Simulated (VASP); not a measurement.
# SiP7 (P-3m1) in VASP: single point with PBE

Aim: the single point of SiP7 with PBE.

Everything below comes from runs of VASP 6.6.1. Logs are shortened: lines on timing, memory, paths and dates and some standing lists are left out, and cuts for length are marked.

**1. The cell of the first run**

The structure is trigonal, space group P-3m1 (No. 164). The conventional cell has a = 6.723 Å, b = 6.723 Å, c = 8.717 Å, α = 90.00°, β = 90.00°, γ = 120.00°. Si (site symmetry 3m) has 3 P at 2.32 Å and 1 Si at 2.70 Å within 3.1 Å. Within 3.0 Å of P (site symmetry m) lie 3 P at 2.25 to 2.29 Å. P (site symmetry m) has 2 P at 2.25 Å and 1 Si at 2.32 Å within 3.0 Å. P (site symmetry 3m) has 3 P at 2.29 Å within 3.0 Å.

**2. Single point, PBE**

Input file INCAR:

```
SYSTEM = SiP7
ALGO = Normal
EDIFF = 1E-6
ENCUT = 500
GGA = PE
GGA_COMPAT = .False.
ISIF = 2
ISMEAR = 0
LASPH = .True.
LCHARG = .False.
LREAL = .False.
LWAVE = .False.
NBANDS = 53
NELM = 120
PREC = Accurate
SIGMA = 0.1
```

Input file KPOINTS:

```
k-points
0
Gamma
  3 3 2
  0 0 0
```

Input file POSCAR:

```
SiP7
1.0
    6.7226665701      0.0000000000      0.0000000000
   -3.3613332851      5.8220000309      0.0000000000
    0.0000000000      0.0000000000      8.7167133597
Si P
2 14
Direct
    0.0000000000      0.0000000000      0.1549436350
    0.0000000000      0.0000000000      0.8450563650
    0.4985789747      0.9971579494      0.8150704934
    0.3243807187      0.1621903593      0.6911605748
    0.0028420506      0.5014210253      0.8150704934
    0.8378096407      0.6756192813      0.6911605748
    0.4985789747      0.5014210253      0.8150704934
    0.8378096407      0.1621903593      0.6911605748
    0.3333333333      0.6666666667      0.6718847420
    0.5014210253      0.0028420506      0.1849295066
    0.6756192813      0.8378096407      0.3088394252
    0.1621903593      0.8378096407      0.3088394252
    0.5014210253      0.4985789747      0.1849295066
    0.1621903593      0.3243807187      0.3088394252
    0.9971579494      0.4985789747      0.1849295066
    0.6666666667      0.3333333333      0.3281152580
```

Potentials or basis: VASP PAW PBE potentials, release 64 (Si, P).

Started as:

```
$ cat potpaw_PBE.64/Si/POTCAR potpaw_PBE.64/P/POTCAR > POTCAR
$ mpirun -np 1 vasp_std > vasp.out
```

OUTCAR:

```text
SYSTEM = SiP7
   EDIFF = 1E-6
   ENCUT = 500
   GGA = PE
   ISIF = 2
   ISMEAR = 0
   LASPH = .True.
   LREAL = .False.
   NELM = 120
   PREC = Accurate

 ion  position               nearest neighbor table
   1  0.000  0.000  0.155-  12 2.32  11 2.32  14 2.32   2 2.70
   2  0.000  0.000  0.845-   8 2.32   4 2.32   6 2.32   1 2.70
   3  0.499  0.997  0.815-   4 2.25   8 2.25   9 2.29
   4  0.324  0.162  0.691-   3 2.25   7 2.25   2 2.32
   5  0.003  0.501  0.815-   6 2.25   8 2.25   9 2.29
   6  0.838  0.676  0.691-   5 2.25   7 2.25   2 2.32
   7  0.499  0.501  0.815-   6 2.25   4 2.25   9 2.29
   8  0.838  0.162  0.691-   3 2.25   5 2.25   2 2.32
   9  0.333  0.667  0.672-   5 2.29   3 2.29   7 2.29
  10  0.501  0.003  0.185-  11 2.25  12 2.25  16 2.29
  11  0.676  0.838  0.309-  10 2.25  13 2.25   1 2.32
  12  0.162  0.838  0.309-  10 2.25  15 2.25   1 2.32
  13  0.501  0.499  0.185-  14 2.25  11 2.25  16 2.29
  14  0.162  0.324  0.309-  15 2.25  13 2.25   1 2.32
  15  0.997  0.499  0.185-  14 2.25  12 2.25  16 2.29
  16  0.667  0.333  0.328-  15 2.29  10 2.29  13 2.29

  LATTYP: Found a hexagonal cell.
 ALAT       =     6.7226665701
 C/A-ratio  =     1.2966154529

  Lattice vectors:

 A1 = (   6.7226665701,   0.0000000000,   0.0000000000)
 A2 = (  -3.3613332851,   5.8220000309,   0.0000000000)
 A3 = (   0.0000000000,   0.0000000000,   8.7167133597)

Analysis of symmetry for initial positions (statically):
=====================================================================
 Subroutine PRICEL returns:
 Original cell was already a primitive cell.

 Routine SETGRP: Setting up the symmetry group for a
 hexagonal supercell.

 Subroutine GETGRP returns: Found 12 space group operations
 (whereof 12 operations were pure point group operations)
 out of a pool of 24 trial point group operations.

The static configuration has the point symmetry D_3d.

Analysis of symmetry for dynamics (positions and initial velocities):
=====================================================================
 Subroutine PRICEL returns:
 Original cell was already a primitive cell.

 Routine SETGRP: Setting up the symmetry group for a
 hexagonal supercell.

 Subroutine GETGRP returns: Found 12 space group operations
 (whereof 12 operations were pure point group operations)
 out of a pool of 24 trial point group operations.

The dynamic configuration has the point symmetry D_3d.

 Subroutine INISYM returns: Found 12 space group operations
 (whereof 12 operations are pure point group operations),
 and found     1 'primitive' translations

----------------------------------------------------------------------------------------

                                     Primitive cell

  volume of cell :     341.1666

  direct lattice vectors                    reciprocal lattice vectors
     6.722666570  0.000000000  0.000000000     0.148750498  0.085881140  0.000000000
    -3.361333285  5.822000031  0.000000000     0.000000000  0.171762280  0.000000000
     0.000000000  0.000000000  8.716713360     0.000000000  0.000000000  0.114722139

  length of vectors
     6.722666570  6.722666570  8.716713360     0.171762280  0.171762280  0.114722139

  position of ions in fractional coordinates (direct lattice)
     0.000000000  0.000000000  0.154943635
     0.000000000  0.000000000  0.845056365
     0.498578975  0.997157949  0.815070493
     0.324380719  0.162190359  0.691160575
     0.002842051  0.501421025  0.815070493
     0.837809641  0.675619281  0.691160575
[... 8 lines left out ...]
     0.997157949  0.498578975  0.184929507
     0.666666667  0.333333333  0.328115258

  ion indices of the primitive-cell ions
   primitive index   ion index
                 1           1
                 2           2
                 3           3
                 4           4
                 5           5
                 6           6
[... 8 lines left out ...]
                15          15
                16          16

----------------------------------------------------------------------------------------

 KPOINTS: k-points

Automatic generation of k-mesh.
 Grid dimensions read from file:
 generate k-points for:    3    3    2

 Generating k-lattice:

  Cartesian coordinates                     Fractional coordinates (reciprocal lattice)
     0.049583499  0.028627047  0.000000000     0.333333333  0.000000000  0.000000000
     0.000000000  0.057254093  0.000000000     0.000000000  0.333333333  0.000000000
     0.000000000  0.000000000  0.057361069     0.000000000  0.000000000  0.500000000

  Length of vectors
     0.057254093  0.057254093  0.057361069

  Shift w.r.t. Gamma in fractional coordinates (k-lattice)
     0.000000000  0.000000000  0.000000000

 Subroutine IBZKPT returns following result:
 ===========================================

 Found      6 irreducible k-points:

 Following reciprocal coordinates:
            Coordinates               Weight
  0.000000  0.000000  0.000000      1.000000
  0.333333  0.000000  0.000000      6.000000
  0.333333  0.333333  0.000000      2.000000
  0.000000  0.000000  0.500000      1.000000
  0.333333  0.000000  0.500000      6.000000
  0.333333  0.333333  0.500000      2.000000
   k-points           NKPTS =      6   k-points in BZ     NKDIM =      6   number of bands    NBANDS=     53
   number of dos      NEDOS =    301   number of ions     NIONS =     16
   total plane-waves  NPLWV = 160000
   dimension x,y,z NGX =    50 NGY =   50 NGZ =   64
   dimension x,y,z NGXF=   100 NGYF=  100 NGZF=  128
   ions per type =               2  14
   NGX,Y,Z   is equivalent  to a cutoff of  12.36, 12.36, 12.21 a.u.
   NGXF,Y,Z  is equivalent  to a cutoff of  24.73, 24.73, 24.41 a.u.
 SYSTEM =  SiP7
   PREC   = accura    normal or accurate (medium, high low for compatibility)
   ISTART =      0    job   : 0-new  1-cont  2-samecut
   ICHARG =      2    charge: 1-file 2-atom 10-const
   ISPIN  =      1    spin polarized calculation?
   LNONCOLLINEAR =      F non collinear calculations
   LSORBIT =      F    spin-orbit coupling
   LASPH  =      T    aspherical Exc in radial PAW
   ENCUT  =  500.0 eV  36.75 Ry    6.06 a.u.  12.26 12.26 15.89*2*pi/ulx,y,z
   NELM   =    120;   NELMIN=  2; NELMDL= -5     # of ELM steps
   EDIFF  = 0.1E-05   stopping-criterion for ELM
   LREAL  =      F    real-space projection
   EDIFFG = 0.1E-04   stopping-criterion for IOM
   NSW    =      0    number of steps for IOM
   IBRION =     -1    ionic relax: 0-MD 1-quasi-New 2-CG
   NFREE  =      0    steps in history (QN), initial steepest desc. (CG)
   ISIF   =      2    stress and relaxation
   ISYM   =      2    0-nonsym 1-usesym 2-fastsym
   POTIM  = 0.5000    time-step for ionic-motion
   TEBEG  =    0.0;   TEEND  =   0.0 temperature during run
   PSTRESS=    0.0 pullay stress
   NELECT =      78.0000    total number of electrons
   NUPDOWN=      -1.0000    fix difference up-down
   EMIN   =  10.00;   EMAX   =-10.00  energy-range for DOS
   EFERMI =   0.00;   METHOD = LEGACY
   ISMEAR =     0;   SIGMA  =   0.10  broadening in eV -4-tet -1-fermi 0-gaus
   EFERMI_NEDOS =   21; number of points for ismear=-14 and -15
   IALGO  =     38    algorithm
   IMIX   =      4    mixing-type and parameters
     AMIX     =   0.40;   BMIX     =  1.00
     AMIX_MAG =   1.60;   BMIX_MAG =  1.00
  volume/ion in A,a.u.               =      21.32       143.89
  Fermi-wavevector in a.u.,A,eV,Ry     =   1.001039  1.891689 13.634104  1.002078
  Thomas-Fermi vector in A             =   2.133435
   LORBIT       =      0    0 simple, 1 ext, 2 COOP (PROOUT), +10 PAW based schemes
   GGA     = PE    functional components
   LHFCALC =     F    Hartree Fock is set to
   AEXX    =    0.0000 exact exchange contribution
   IVDW    =     0    specifies the selected vdW correction
   LEPSILON=     F    determine dielectric tensor
   LRPA    =     F    only Hartree local field effects (RPA)
 non-spin polarized calculation
 Gauss-broadening in eV      SIGMA  =   0.10
  energy-cutoff  :      500.00
  volume of cell :      341.17
 maximum number of plane-waves:      8688
 NGX is ok and might be reduce to    50

 number of electron      78.0000001 magnetization

 Free energy of the ion-electron system (eV)
  ---------------------------------------------------
  ext. energy  EPLUGINS =         0.00000000
  ---------------------------------------------------
  free energy    TOTEN  =       -84.73605721 eV

  energy without entropy =      -84.72599970  energy(sigma->0) =      -84.73102845

 E-fermi :   5.4492     XC(G=0):  -9.2234

 val. band max:        5.4013467835   @ k =   0.3333   0.3333   0.0000
 cond. band min:       5.7214489766   @ k =   0.0000   0.0000   0.5000
 fundamental gap:      0.3201021931
 Fermi energy:         5.4491882143

 k-point     1 :       0.0000    0.0000    0.0000
  band No.  band energies     occupation
      1      -9.6661      2.00000
      2      -9.4404      2.00000
      3      -6.9138      2.00000
      4      -6.9138      2.00000
      5      -6.7889      2.00000
      6      -6.7889      2.00000
[... 43 lines left out ...]
     50       7.7316      0.00000
     51       7.7327      0.00000

 k-point     2 :       0.3333    0.0000    0.0000
  band No.  band energies     occupation
      1      -9.2679      2.00000
      2      -9.0474      2.00000
      3      -8.0480      2.00000
      4      -7.8375      2.00000
      5      -7.1251      2.00000
      6      -6.9415      2.00000
[... 43 lines left out ...]
     50       8.0987      0.00000
     51       8.1654      0.00000

 k-point     3 :       0.3333    0.3333    0.0000
  band No.  band energies     occupation
      1      -8.6150      2.00000
      2      -8.6150      2.00000
      3      -8.3987      2.00000
      4      -8.3987      2.00000
      5      -7.9832      2.00000
      6      -7.7384      2.00000
[... 43 lines left out ...]
     50       8.4302      0.00000
     51       8.4305      0.00000

 k-point     4 :       0.0000    0.0000    0.5000
  band No.  band energies     occupation
      1      -9.5720      2.00000
      2      -9.5434      2.00000
      3      -6.8984      2.00000
      4      -6.8984      2.00000
      5      -6.8017      2.00000
      6      -6.8017      2.00000
[... 43 lines left out ...]
     50       7.7226      0.00000
     51       7.8413      0.00000

 k-point     5 :       0.3333    0.0000    0.5000
  band No.  band energies     occupation
      1      -9.1764      2.00000
      2      -9.1475      2.00000
      3      -7.9669      2.00000
      4      -7.9266      2.00000
      5      -7.0703      2.00000
      6      -7.0016      2.00000
[... 43 lines left out ...]
     50       8.1485      0.00000
     51       8.2029      0.00000

 k-point     6 :       0.3333    0.3333    0.5000
  band No.  band energies     occupation
      1      -8.5441      2.00000
      2      -8.5441      2.00000
      3      -8.4774      2.00000
      4      -8.4774      2.00000
      5      -7.8916      2.00000
      6      -7.8406      2.00000
[... 43 lines left out ...]
     50       8.2907      0.00000
     51       8.2907      0.00000
 [bands above 51 left out]

------------------------ aborting loop because EDIFF is reached ----------------------------------------

  FORCE on cell =-STRESS in cart. coord.  units (eV):
  Direction    XX          YY          ZZ          XY          YZ          ZX
  --------------------------------------------------------------------------------------
  -------------------------------------------------------------------------------------
  Total       -0.3528732     -0.3528732     -0.1035235      0.0000000     -0.0000000     -0.0000000
  in kB       -1.6571537     -1.6571537     -0.4861644      0.0000000     -0.0000000     -0.0000000
  external PRESSURE =      -1.2668239 kB  Pullay stress =       0.0000000 kB

 VOLUME and BASIS-vectors are now :
 -----------------------------------------------------------------------------
  energy-cutoff  :      500.00
  volume of cell :      341.17
      direct lattice vectors                 reciprocal lattice vectors
     6.722666570  0.000000000  0.000000000     0.148750498  0.085881140  0.000000000
    -3.361333285  5.822000031  0.000000000     0.000000000  0.171762280  0.000000000
     0.000000000  0.000000000  8.716713360     0.000000000  0.000000000  0.114722139

 POSITION                                       TOTAL-FORCE (eV/Angst)
 -----------------------------------------------------------------------------------
      0.00000      0.00000      1.35060        -0.000000     -0.000000      0.110761
      0.00000      0.00000      7.36611        -0.000000     -0.000000     -0.110761
     -0.00000      5.80545      7.10474        -0.000000      0.005932     -0.104308
      1.63553      0.94427      6.02465         0.064661      0.037332      0.084639
     -1.66634      2.91927      7.10474        -0.005137     -0.002966     -0.104308
      3.36133      3.93346      6.02465         0.000000     -0.074664      0.084639
[... 8 lines left out ...]
      5.02767      2.90273      1.61198         0.005137      0.002966      0.104308
      3.36133      1.94067      2.86009        -0.000000     -0.000000     -0.070809
 -----------------------------------------------------------------------------------
    total drift:                                0.000000      0.000000     -0.000000

  FREE ENERGIE OF THE ION-ELECTRON SYSTEM (eV)
  ---------------------------------------------------
  free  energy   TOTEN  =       -84.7360572095 eV

  energy  without entropy=      -84.7259996997  energy(sigma->0) =      -84.73102845
```

Wall time 2.3 min (1 thread of Intel Xeon 8481C, shared host); peak memory 0.41 GiB.

Results:

- Free energy: -84.7361 eV
- Pressure: -0.1 GPa
- Largest force: 0.113 eV/Å
- Band gap on the k mesh: zero (bands 39 and 40 overlap by 0.17 eV)

Forces on the atoms (eV/Å):
```
Si   0.000  0.000  0.111
Si   0.000  0.000 -0.111
P    0.000  0.006 -0.104
P    0.065  0.037  0.085
P   -0.005 -0.003 -0.104
P    0.000 -0.075  0.085
P    0.005 -0.003 -0.104
P   -0.065  0.037  0.085
P    0.000  0.000  0.071
P    0.000 -0.006  0.104
P   -0.065 -0.037 -0.085
P    0.065 -0.037 -0.085
P   -0.005  0.003  0.104
P    0.000  0.075 -0.085
P    0.005  0.003  0.104
P    0.000  0.000 -0.071
```

Levels at points of the mesh, in eV from the Fermi level:
| k point | band 37 | band 38 | band 39 | band 40 | band 41 | band 42 |
| --- | --- | --- | --- | --- | --- | --- |
| (0.00, 0.00, 0.00) | -1.42 | -1.42 | -1.05 | 0.35 | 0.35 | 0.38 |
| (0.00, 0.00, 0.50) | -1.43 | -1.23 | -1.18 | -0.22 | 0.27 | 0.27 |

Caveat: the k points lie up to 0.36 Å⁻¹ apart; this functional lacks dispersion, which binds layers or chains, so the pressure and a relaxed spacing across them are unreliable.

The gap in the log of VASP goes by the Fermi energy; the results here count the filled bands.